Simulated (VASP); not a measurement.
# AlRu (Pm-3m) in VASP: a series of runs

AlRu is run at these levels: PBE; tasks: relaxation of the atoms.

Everything below comes from runs of VASP 6.6.1. Logs are shortened: lines on timing, memory, paths and dates and some standing lists are left out, and cuts for length are marked.

**1. The cell of the first run**

The structure is cubic, space group Pm-3m (No. 221). The conventional cell has a = 2.951 Å, b = 2.951 Å, c = 2.951 Å, α = 90.00°, β = 90.00°, γ = 90.00°. Al (site symmetry m-3m) has 8 Ru at 2.56 Å and 6 Al at 2.95 Å within 3.4 Å. Ru (site symmetry m-3m) has 8 Al at 2.56 Å and 6 Ru at 2.95 Å within 3.4 Å.

**2. Relaxation of the atoms, PBE (12.85 Å³/atom)**

File INCAR:

```
SYSTEM = AlRu
PREC = Accurate
ENCUT = 450
EDIFF = 1E-7
ISMEAR = -1
SIGMA = 0.05
LREAL = .FALSE.
LASPH = .TRUE.
NELM = 120
ALGO = Normal
ISIF = 2
LWAVE = .FALSE.
LCHARG = .FALSE.
GGA = PE
IBRION = 2
NSW = 80
EDIFFG = -0.02
GGA_COMPAT = .FALSE.
NELMIN = 4
```

File KPOINTS:

```
regular mesh
0
G
  16 16 16
  0 0 0
```

File POSCAR:

```
AlRu
1.0
    2.9511680166      0.0000000000      0.0000000000
    0.0000000000      2.9511680166      0.0000000000
    0.0000000000      0.0000000000      2.9511680166
Al Ru
1 1
Direct
    0.0000000000      0.0000000000      0.0000000000
    0.5000000000      0.5000000000      0.5000000000
```

Potentials or basis: VASP PAW PBE potentials, release 64 (Al, Ru_pv).

Started as:

```console
$ cat potpaw_PBE.64/Al/POTCAR potpaw_PBE.64/Ru_pv/POTCAR > POTCAR
$ mpirun -np 1 vasp_std > vasp.out
```

OUTCAR:

```text
SYSTEM = AlRu
   PREC = Accurate
   ENCUT = 450
   EDIFF = 1E-7
   ISMEAR = -1
   LREAL = .FALSE.
   LASPH = .TRUE.
   NELM = 120
   ISIF = 2
   GGA = PE
   IBRION = 2
   NSW = 80
   EDIFFG = -0.02
   NELMIN = 4

 ion  position               nearest neighbor table
   1  0.000  0.000  0.000-   2 2.56   2 2.56   2 2.56   2 2.56   2 2.56   2 2.56   2 2.56   2 2.56

   2  0.500  0.500  0.500-   1 2.56   1 2.56   1 2.56   1 2.56   1 2.56   1 2.56   1 2.56   1 2.56

  LATTYP: Found a simple cubic cell.
 ALAT       =     2.9511680166

  Lattice vectors:

 A1 = (   2.9511680166,   0.0000000000,   0.0000000000)
 A2 = (   0.0000000000,   2.9511680166,   0.0000000000)
 A3 = (   0.0000000000,   0.0000000000,   2.9511680166)

Analysis of symmetry for initial positions (statically):
=====================================================================
 Subroutine PRICEL returns:
 Original cell was already a primitive cell.

 Routine SETGRP: Setting up the symmetry group for a
 simple cubic supercell.

 Subroutine GETGRP returns: Found 48 space group operations
 (whereof 48 operations were pure point group operations)
 out of a pool of 48 trial point group operations.

The static configuration has the point symmetry O_h .

Analysis of symmetry for dynamics (positions and initial velocities):
=====================================================================
 Subroutine PRICEL returns:
 Original cell was already a primitive cell.

 Routine SETGRP: Setting up the symmetry group for a
 simple cubic supercell.

 Subroutine GETGRP returns: Found 48 space group operations
 (whereof 48 operations were pure point group operations)
 out of a pool of 48 trial point group operations.

The dynamic configuration has the point symmetry O_h .

 Subroutine INISYM returns: Found 48 space group operations
 (whereof 48 operations are pure point group operations),
 and found     1 'primitive' translations

----------------------------------------------------------------------------------------

                                     Primitive cell

  volume of cell :      25.7029

  direct lattice vectors                    reciprocal lattice vectors
     2.951168017  0.000000000  0.000000000     0.338848888  0.000000000  0.000000000
     0.000000000  2.951168017  0.000000000     0.000000000  0.338848888  0.000000000
     0.000000000  0.000000000  2.951168017     0.000000000  0.000000000  0.338848888

  length of vectors
     2.951168017  2.951168017  2.951168017     0.338848888  0.338848888  0.338848888

  position of ions in fractional coordinates (direct lattice)
     0.000000000  0.000000000  0.000000000
     0.500000000  0.500000000  0.500000000

  ion indices of the primitive-cell ions
   primitive index   ion index
                 1           1
                 2           2

----------------------------------------------------------------------------------------

 KPOINTS: regular mesh

Automatic generation of k-mesh.
 Grid dimensions read from file:
 generate k-points for:   16   16   16

 Generating k-lattice:

  Cartesian coordinates                     Fractional coordinates (reciprocal lattice)
     0.021178055  0.000000000  0.000000000     0.062500000  0.000000000  0.000000000
     0.000000000  0.021178055  0.000000000     0.000000000  0.062500000  0.000000000
     0.000000000  0.000000000  0.021178055     0.000000000  0.000000000  0.062500000

  Length of vectors
     0.021178055  0.021178055  0.021178055

  Shift w.r.t. Gamma in fractional coordinates (k-lattice)
     0.000000000  0.000000000  0.000000000

 Subroutine IBZKPT returns following result:
 ===========================================

 Found    165 irreducible k-points:

 Following reciprocal coordinates:
            Coordinates               Weight
  0.000000  0.000000  0.000000      1.000000
  0.062500  0.000000  0.000000      6.000000
  0.125000  0.000000  0.000000      6.000000
  0.187500  0.000000  0.000000      6.000000
  0.250000  0.000000  0.000000      6.000000
  0.312500  0.000000  0.000000      6.000000
[... 16 lines left out ...]
  0.437500  0.125000  0.000000     24.000000
  0.500000  0.125000  0.000000     12.000000
 [... further k-points ...]
   k-points           NKPTS =    165   k-points in BZ     NKDIM =    165   number of bands    NBANDS=     12
   number of dos      NEDOS =    301   number of ions     NIONS =      2
   total plane-waves  NPLWV =   8000
   dimension x,y,z NGX =    20 NGY =   20 NGZ =   20
   dimension x,y,z NGXF=    40 NGYF=   40 NGZF=   40
   ions per type =               1   1
   NGX,Y,Z   is equivalent  to a cutoff of  11.27, 11.27, 11.27 a.u.
   NGXF,Y,Z  is equivalent  to a cutoff of  22.53, 22.53, 22.53 a.u.
 SYSTEM =  AlRu
   PREC   = accura    normal or accurate (medium, high low for compatibility)
   ISTART =      0    job   : 0-new  1-cont  2-samecut
   ICHARG =      2    charge: 1-file 2-atom 10-const
   ISPIN  =      1    spin polarized calculation?
   LNONCOLLINEAR =      F non collinear calculations
   LSORBIT =      F    spin-orbit coupling
   LASPH  =      T    aspherical Exc in radial PAW
   ENCUT  =  450.0 eV  33.07 Ry    5.75 a.u.   5.10  5.10  5.10*2*pi/ulx,y,z
   NELM   =    120;   NELMIN=  4; NELMDL= -5     # of ELM steps
   EDIFF  = 0.1E-06   stopping-criterion for ELM
   LREAL  =      F    real-space projection
   EDIFFG = -.2E-01   stopping-criterion for IOM
   NSW    =     80    number of steps for IOM
   IBRION =      2    ionic relax: 0-MD 1-quasi-New 2-CG
   NFREE  =      1    steps in history (QN), initial steepest desc. (CG)
   ISIF   =      2    stress and relaxation
   ISYM   =      2    0-nonsym 1-usesym 2-fastsym
   POTIM  = 0.5000    time-step for ionic-motion
   TEBEG  =    0.0;   TEEND  =   0.0 temperature during run
   PSTRESS=    0.0 pullay stress
   NELECT =      17.0000    total number of electrons
   NUPDOWN=      -1.0000    fix difference up-down
   EMIN   =  10.00;   EMAX   =-10.00  energy-range for DOS
   EFERMI =   0.00;   METHOD = LEGACY
   ISMEAR =    -1;   SIGMA  =   0.05  broadening in eV -4-tet -1-fermi 0-gaus
   EFERMI_NEDOS =   21; number of points for ismear=-14 and -15
   IALGO  =     38    algorithm
   IMIX   =      4    mixing-type and parameters
     AMIX     =   0.40;   BMIX     =  1.00
     AMIX_MAG =   1.60;   BMIX_MAG =  1.00
  volume/ion in A,a.u.               =      12.85        86.73
  Fermi-wavevector in a.u.,A,eV,Ry     =   1.426365  2.695438 27.681268  2.034516
  Thomas-Fermi vector in A             =   2.546649
   LORBIT       =      0    0 simple, 1 ext, 2 COOP (PROOUT), +10 PAW based schemes
   GGA     = PE    functional components
   LHFCALC =     F    Hartree Fock is set to
   AEXX    =    0.0000 exact exchange contribution
   IVDW    =     0    specifies the selected vdW correction
   LEPSILON=     F    determine dielectric tensor
   LRPA    =     F    only Hartree local field effects (RPA)
 conjugate gradient relaxation of ions
 non-spin polarized calculation
  energy-cutoff  :      450.00
  volume of cell :       25.70
 maximum number of plane-waves:       587
   NGX = 11   NGY = 11   NGZ = 11

 number of electron      16.9999996 magnetization

 Free energy of the ion-electron system (eV)
  ---------------------------------------------------
  ext. energy  EPLUGINS =         0.00000000
  ---------------------------------------------------
  free energy    TOTEN  =       -14.21264211 eV

  energy without entropy =      -14.19931419  energy(sigma->0) =      -14.20597815

 E-fermi :  11.3224     XC(G=0): -12.7768

 val. band max:       11.3174511007   @ k =   0.3750   0.1250   0.0625
 cond. band min:      11.3232692748   @ k =   0.4375   0.4375   0.1250
 fundamental gap:      0.0058181741
 Fermi energy:        11.3224441385

 k-point     1 :       0.0000    0.0000    0.0000
  band No.  band energies     occupation
      1     -30.4735      2.00000
      2     -30.4735      2.00000
      3     -30.4735      2.00000
      4       1.3891      2.00000
      5       7.5101      2.00000
      6       7.5101      2.00000
      7      11.4971      0.05900
      8      11.4971      0.05900
      9      11.4971      0.05900
     10      17.5863      0.00000
     11      17.5863      0.00000
     12      17.5863      0.00000

 k-point     2 :       0.0625    0.0000    0.0000
  band No.  band energies     occupation
      1     -30.4828      2.00000
      2     -30.4725      2.00000
      3     -30.4725      2.00000
      4       1.4671      2.00000
      5       7.5381      2.00000
      6       7.5402      2.00000
      7      11.3957      0.37525
      8      11.3957      0.37524
      9      11.5071      0.04860
     10      17.2029      0.00000
     11      17.7451      0.00000
     12      17.7451      0.00000

 k-point     3 :       0.1250    0.0000    0.0000
  band No.  band energies     occupation
      1     -30.5096      2.00000
      2     -30.4703      2.00000
      3     -30.4703      2.00000
      4       1.6981      2.00000
      5       7.6142      2.00000
      6       7.6194      2.00000
      7      11.1284      1.95956
      8      11.1284      1.95956
      9      11.5355      0.02780
     10      16.3375      0.00000
     11      18.1842      0.00000
     12      18.1842      0.00000
[... 286 lines left out ...]
 k-point    23 :       0.4375    0.1250    0.0000
  band No.  band energies     occupation
      1     -30.7035      2.00000
      2     -30.4879      2.00000
      3     -30.4501      2.00000
      4       4.8682      2.00000
      5       6.3627      2.00000
      6       8.4893      2.00000
      7       9.6233      2.00000
      8       9.7270      2.00000
      9      11.4476      0.15140
     10      13.7545      0.00000
     11      18.9773      0.00000
     12      20.8771      0.00000

 k-point    24 :       0.5000    0.1250    0.0000
  band No.  band energies     occupation
      1     -30.7127      2.00000
      2     -30.4871      2.00000
      3     -30.4494      2.00000
      4       5.5984      2.00000
      5       5.6565      2.00000
      6       8.5368      2.00000
      7       9.5885      2.00000
      8       9.6734      2.00000
      9      11.4596      0.12089
     10      13.7221      0.00000
     11      18.9433      0.00000
     12      21.1492      0.00000

 [... further k-points ...]

------------------------ aborting loop because EDIFF is reached ----------------------------------------

  FORCE on cell =-STRESS in cart. coord.  units (eV):
  Direction    XX          YY          ZZ          XY          YZ          ZX
  --------------------------------------------------------------------------------------
  -------------------------------------------------------------------------------------
  Total        1.9446359      1.9446359      1.9446359      0.0000000     -0.0000000      0.0000000
  in kB      121.2179904    121.2179904    121.2179904      0.0000000     -0.0000000      0.0000000
  external PRESSURE =     121.2179904 kB  Pullay stress =       0.0000000 kB

 VOLUME and BASIS-vectors are now :
 -----------------------------------------------------------------------------
  energy-cutoff  :      450.00
  volume of cell :       25.70
      direct lattice vectors                 reciprocal lattice vectors
     2.951168017  0.000000000  0.000000000     0.338848888  0.000000000  0.000000000
     0.000000000  2.951168017  0.000000000     0.000000000  0.338848888  0.000000000
     0.000000000  0.000000000  2.951168017     0.000000000  0.000000000  0.338848888

 POSITION                                       TOTAL-FORCE (eV/Angst)
 -----------------------------------------------------------------------------------
      0.00000      0.00000      0.00000         0.000000      0.000000      0.000000
      1.47558      1.47558      1.47558         0.000000      0.000000      0.000000
 -----------------------------------------------------------------------------------
    total drift:                               -0.000000      0.000000      0.000000

  FREE ENERGIE OF THE ION-ELECTRON SYSTEM (eV)
  ---------------------------------------------------
  free  energy   TOTEN  =       -14.2126421117 eV

  energy  without entropy=      -14.1993141924  energy(sigma->0) =      -14.20597815

 reached required accuracy - stopping structural energy minimisation
```

Wall time 29 s (1 thread of Oxide Virtual Turin-like, shared host); peak memory 0.13 GiB.

Results:

```yaml
Free_energy: -14.2126 eV
Pressure_after_relaxing: 12.1 GPa
Band_gap_on_the_k_mesh: zero (an odd number of electrons rules out a gap without spin polarisation)
```

Final structure:
```yaml
crystal:
  lattice:
    - [2.95117, 0.00000, 0.00000]
    - [0.00000, 2.95117, 0.00000]
    - [0.00000, 0.00000, 2.95117]
  atoms:
    - { symbol: Al, position: [0.00000, 0.00000, 0.00000] }
    - { symbol: Ru, position: [0.50000, 0.50000, 0.50000] }
```

Caveat: the relaxation stopped at its first step, so nothing moved.

**3. Relaxation of the atoms, PBE (13.92 Å³/atom)**

This run uses another cell than the first one, of 13.92 Å³/atom.

File INCAR:

```
ALGO = Normal
EDIFF = 1E-7
EDIFFG = -0.02
ENCUT = 450
GGA = PE
GGA_COMPAT = False
IBRION = 2
ISIF = 2
ISMEAR = -1
LASPH = True
LCHARG = False
LREAL = False
LWAVE = False
NELM = 120
NELMIN = 4
NSW = 80
PREC = Accurate
SIGMA = 0.05
```

File KPOINTS:

```
k-points
0
Gamma
  16 16 16
```

File POSCAR:

```
AlRu
1.0
    3.0309676725      0.0000000000      0.0000000000
    0.0000000000      3.0309676725      0.0000000000
    0.0000000000      0.0000000000      3.0309676725
Al Ru
1 1
Direct
    0.0000000000      0.0000000000      0.0000000000
    0.5000000000      0.5000000000      0.5000000000
```

Potentials or basis: VASP PAW PBE potentials, release 64 (Al, Ru_pv).

Started as:

```console
$ cat potpaw_PBE.64/Al/POTCAR potpaw_PBE.64/Ru_pv/POTCAR > POTCAR
$ mpirun -np 1 vasp_std > vasp.out
```

Run time: 36 s. Hardware: 1 thread of Oxide Virtual Turin-like, shared host; peak memory 0.14 GiB.

Results (log left out):

```yaml
Free_energy: -14.2523 eV
Pressure_after_relaxing: -5.2 GPa
Band_gap_on_the_k_mesh: zero (an odd number of electrons rules out a gap without spin polarisation)
```

Final structure:
```
Al Ru
1.0
     3.03097    0.00000    0.00000
     0.00000    3.03097    0.00000
     0.00000    0.00000    3.03097
Al Ru
1 1
Direct
  0.00000 0.00000 0.00000
  0.50000 0.50000 0.50000
```

Levels at points of the mesh, in eV from the Fermi level:
```
           k point  band 6  band 7  band 8  band 9  band 10  band 11  band 12
(0.00, 0.00, 0.00)   -3.37    0.15    0.15    0.15     5.88     5.88     5.88
(0.50, 0.00, 0.00)   -2.62   -1.54   -1.54    0.39     2.14     7.45    10.81
(0.50, 0.50, 0.00)   -1.35   -1.35   -1.11   -1.11     1.43     5.05     5.83
(0.50, 0.50, 0.50)   -4.43    1.51    1.51    2.32     4.03     4.03     4.03
```

Caveat: the relaxation stopped at its first step, so nothing moved.
